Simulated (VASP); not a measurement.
A run of VASP 6.6.1:

The input INCAR:

```
ALGO = Normal
EDIFF = 1E-6
ENCUT = 500
GGA = PE
GGA_COMPAT = False
ISIF = 2
ISMEAR = 0
LASPH = True
LCHARG = False
LREAL = False
LWAVE = False
NBANDS = 39
NELM = 120
PREC = Accurate
SIGMA = 0.15
```

Contents of KPOINTS:

```
k-points
0
Gamma
  3 3 3
```

POSCAR

```
Sn3TeS2
1.0
    3.7369691784      2.1575401611      4.3440464176
   -3.7369691784      2.1575401611      4.3440464176
    0.0000000000     -4.3150803223      4.3440464176
Sn Te S
3 1 2
Direct
    0.0000000000      0.5000000000      0.0000000000
    0.5000000000      0.0000000000      0.0000000000
    0.0000000000      0.0000000000      0.5000000000
    0.0000000000      0.0000000000      0.0000000000
    0.6994429328      0.6994429328      0.6994429328
    0.3005570672      0.3005570672      0.3005570672
```

Potentials or basis: VASP PAW PBE potentials, release 64 (Sn_d, Te, S).

Run with:

```bash
$ cat potpaw_PBE.64/Sn_d/POTCAR potpaw_PBE.64/Te/POTCAR potpaw_PBE.64/S/POTCAR > POTCAR
$ mpirun -np 1 vasp_std > vasp.out
```

Hardware: 1 thread of Intel Xeon 8481C (shared host).

Question: How long does it take, and how much memory?

Answer: It took 91 s on 1 thread of Intel Xeon 8481C, with other jobs on the host, peak memory 0.33 GiB. Counts: scf iterations 15, k points 6.
